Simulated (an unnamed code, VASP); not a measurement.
KRbF2 in VASP and in the unnamed code

The input INCAR:

```
PREC = Accurate ; ENCUT = 520
EDIFF = 1E-6 ; ISMEAR = 0
SIGMA = 0.01 ; LREAL = False
LASPH = True ; NELM = 100
ALGO = Normal ; ISIF = 2
LWAVE = False ; LCHARG = False
GGA = PE ; NBANDS = 24
```

Contents of KPOINTS:

```
Automatic mesh
0
Gamma
  6 6 6
```

The input POSCAR:

```
KRbF2
1.0
    1.9722541339      1.1386814551      6.4568494599
   -1.9722541339      1.1386814551      6.4568494599
    0.0000000000     -2.2773629103      6.4568494599
K Rb F
1 1 2
Direct
    1.0000000000      0.0000000000      0.0000000000
    0.5000000000      0.5000000000      0.5000000000
    0.2543184339      0.2543184339      0.2543184339
    0.7456815661      0.7456815661      0.7456815661
```

Input for the unnamed code:

```yaml
crystal:
  lattice:
    - [1.9722541339, 1.1386814551, 6.4568494599]
    - [-1.9722541339, 1.1386814551, 6.4568494599]
    - [0.0, -2.2773629103, 6.4568494599]
  atoms:
    - { symbol: K, position: [1.0, 0.0, 0.0] }
    - { symbol: Rb, position: [0.5, 0.5, 0.5] }
    - { symbol: F, position: [0.2543184339, 0.2543184339, 0.2543184339] }
    - { symbol: F, position: [0.7456815661, 0.7456815661, 0.7456815661] }
kpoints:
  mp_grid: { grid: [6, 6, 6] }
hamiltonian:
  xc: pbe
scf:
  occupations: { method: fixed }
  n_extra_bands: 5
output:
  forces: true
  stress: true
  eigenvalues: true
```

Alike in both runs: task single point; functional PBE; k mesh 6 × 6 × 6; no spin polarisation.

|  | VASP | unnamed code |
| --- | --- | --- |
| version | VASP 6.6.1 | unnamed code |
| potentials or method | VASP PAW PBE potentials, release 64 (K_sv, Rb_sv, F) | plane waves, PAW |
| plane-wave cutoff (eV) | 520 | 420 |
| occupations | gaussian, width 0.01 eV | fixed |
| valence electrons in the cell | 32 | 32 |

The unnamed code gave:

```
gap on the k mesh at the Fermi level (eV) : 5.72
pressure (GPa)                            : 0.0
```

Question: Estimate VASP's values.

Answer: gap on the k mesh at the Fermi level (eV): 5.71; pressure (GPa): 0.0.

Cost of the runs:

|  | VASP | unnamed code |
| --- | --- | --- |
| wall time | not given | 1.7 s |
| run on | 1 core | 2 threads |
| processor | Intel Xeon Platinum 8488C (Sapphire Rapids) | Arm Neoverse V1 |
| launch command | `mpirun -np 1 vasp_std > vasp.out` | `dft run input.yaml --threads 2 --pin off --max-ram 2764MiB --backend cpu --events-out ev --progress --plain --runs-dir out` |

Each run was timed once on a shared host, so it is rough. A run may also have computed things that aren't shown. The unnamed code was a development build. These times show the scale of the cost.
